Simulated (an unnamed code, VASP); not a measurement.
NaCdCl3 in VASP and in the unnamed code

Contents of INCAR:

```
  PREC = Accurate
  ENCUT = 520
  EDIFF = 1E-6
  ISMEAR = -1
  SIGMA = 0.02
  LREAL = F
  LASPH = T
  NELM = 100
  ALGO = Normal
  ISIF = 2
  LWAVE = F
  LCHARG = F
  GGA = PE
  NBANDS = 28
```

Contents of KPOINTS:

```
Automatic mesh
0
Gamma
  6 6 6
```

File POSCAR:

```
NaCdCl3
1.0
    5.1673050428      0.1033461009      0.0000000000
    0.1033461009      5.1673050428      0.0000000000
    0.0000000000      0.0000000000      5.1673050428
Na Cd Cl
1 1 3
Direct
    0.0000000000      0.0000000000      0.0000000000
    0.5000000000      0.5000000000      0.5000000000
    0.5000000000      0.5000000000      0.0000000000
    0.5000000000      0.0000000000      0.5000000000
    0.0000000000      0.5000000000      0.5000000000
```

Input for the unnamed code:

```yaml
crystal:
  lattice:
    - [5.1673050428, 0.1033461009, 0.0]
    - [0.1033461009, 5.1673050428, 0.0]
    - [0.0, 0.0, 5.1673050428]
  atoms:
    - { symbol: Na, position: [0.0, 0.0, 0.0] }
    - { symbol: Cd, position: [0.5, 0.5, 0.5] }
    - { symbol: Cl, position: [0.5, 0.5, 0.0] }
    - { symbol: Cl, position: [0.5, 0.0, 0.5] }
    - { symbol: Cl, position: [0.0, 0.5, 0.5] }
kpoints:
  mp_grid: { grid: [6, 6, 6] }
  band_path:
    path: [[0.0, 0.0, 0.0], [0.0, 0.5, 0.0], [0.5, 0.5, 0.0], [0.5, 0.5, 0.5]]
    npoints: 1
hamiltonian:
  xc: pbe
scf:
  occupations: { method: fermi_dirac, width: 0.02 }
  n_extra_bands: 5
output:
  forces: true
  stress: true
  eigenvalues: true
```

Change from the starting cell: shear_xy strain +4.0%.

Alike in both runs: task single point; functional PBE; k mesh 6 × 6 × 6; occupations fermi-dirac, width 0.02 eV; no spin polarisation.

|  | VASP | unnamed code |
| --- | --- | --- |
| version | VASP 6.6.1 | unnamed code |
| potentials or method | VASP PAW PBE potentials, release 64 (Na_pv, Cd, Cl) | plane waves, PAW |
| plane-wave cutoff (eV) | 520 | 420 |
| valence electrons in the cell | 40 | 50 |

The unnamed code gave:

| Item | Value |
| --- | --- |
| gap on the k mesh at the Fermi level (eV) | 1.87 |
| pressure (GPa) | 1.0 |
| traceless stress, the component that is largest in VASP (GPa) | -0.30 |

What did VASP give for the same quantities?

gap on the k mesh at the Fermi level (eV): 1.86; pressure (GPa): 1.1; traceless stress, the component that is largest in VASP (GPa): -0.30.

VASP's potentials hold 40 valence electrons a cell and the unnamed code's 50, so a difference there can come from the potentials and not from the codes.

Run times:

- unnamed code: 6.2 s of wall time on 2 threads (processor not recorded), started by `dft run input.yaml --threads 2 --pin off --max-ram 2211MiB --backend cpu --events-out ev --progress --plain --runs-dir out`.

Each time is that of a single run on a host shared with other jobs, which can slow it. A time includes anything else that the run computed. The unnamed code was a development build. These times show the scale of the cost.
